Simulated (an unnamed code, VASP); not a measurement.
# La2Zr3O: VASP beside the unnamed code

The input INCAR:

```
SYSTEM = La2Zr3O
PREC = Accurate
ENCUT = 600
EDIFF = 1E-7
ISMEAR = 0
SIGMA = 0.1
LREAL = .FALSE.
LASPH = .TRUE.
NELM = 60
ALGO = Normal
ISIF = 3
LWAVE = .FALSE.
LCHARG = .FALSE.
GGA = PE
IBRION = 2
NSW = 90
EDIFFG = -0.04
```

The input KPOINTS:

```
regular mesh
0
G
  3 3 4
  0 0 0
```

The input POSCAR:

```
La2Zr3O
1.0
    5.7807811300      0.0000000000      0.0000000000
   -2.8903905700      5.0063033200      0.0000000000
    0.0000000000      0.0000000000      4.2695786400
La Zr O
2 3 1
Direct
    0.6666666700      0.3333333300      0.4961477200
    0.3333333300      0.6666666700      0.4961477200
    0.0000000000      0.5000000000      0.9950230700
    0.5000000000      0.0000000000      0.9950230700
    0.5000000000      0.5000000000      0.9950230700
    0.0000000000      0.0000000000      0.1926302600
```

Input for the unnamed code:

```yaml
crystal:
  lattice:
    - [5.78078113, 0.0, 0.0]
    - [-2.89039057, 5.00630332, 0.0]
    - [0.0, 0.0, 4.26957864]
  atoms:
    - { symbol: La, position: [0.66666667, 0.33333333, 0.49614772] }
    - { symbol: La, position: [0.33333333, 0.66666667, 0.49614772] }
    - { symbol: Zr, position: [0.0, 0.5, 0.99502307] }
    - { symbol: Zr, position: [0.5, 0.0, 0.99502307] }
    - { symbol: Zr, position: [0.5, 0.5, 0.99502307] }
    - { symbol: O, position: [0.0, 0.0, 0.19263026] }
basis:
  ecutwfc: 420
kpoints:
  mp_grid: { grid: [3, 3, 4] }
hamiltonian:
  xc: pbe
scf:
  occupations: { method: gaussian, width: 0.1 }
  lower_state_search: "off"
output:
  forces: true
  stress: true
  eigenvalues: true
relax:
  adjacent_minimum: "off"
  f_tol: 0.04
  max_steps: 70
  cell: { stress_tol: 0.4 }
```

Change from the starting cell: species swapped into the NaSn2Pd3 type (P6mm, No. 183).

Alike in both runs: task relaxation of cell and atoms; functional PBE; k mesh 3 × 3 × 4; occupations gaussian, width 0.1 eV; no spin polarisation.

|  | VASP | unnamed code |
| --- | --- | --- |
| version | VASP 6.6.1 | unnamed code |
| potentials or method | VASP PAW PBE potentials, release 64 (La, Zr_sv, O), cutoff 600 eV | scalar-relativistic, plane waves, PAW |
| valence electrons in the cell | 64 | 64 |

The unnamed code gave:

```
gap on the k mesh at the Fermi level, each at its own relaxed structure (eV) : none
relaxed volume (Å³/atom)                                                     : 27.17
relaxed cell length with the largest relative difference (Å)                 : 6.207
```

Q: What did VASP give for the same quantities?

A: gap on the k mesh at the Fermi level, each at its own relaxed structure (eV): none; relaxed volume (Å³/atom): 26.71; relaxed cell length with the largest relative difference (Å): 6.011.

A gap of «none» marks a metal or a gap that the smearing closes.

The k mesh is coarse, so the values compare programs but aren't converged. Neither program's run includes spin-orbit coupling. Noted on VASP's run: the volume moved by over 15 %.

How long it took:

- unnamed code: 39 s of wall time on 1 thread of an AMD EPYC 9R45 (Zen 5), started by `dft run input.yaml --threads 1 --pin off --max-ram 2560MiB --backend cpu --events-out ev --progress --plain --runs-dir out`.

Each run was timed once on a shared host, so it is rough. The unnamed code's time covers its whole relaxation, of 15 steps. The unnamed code was a development build.
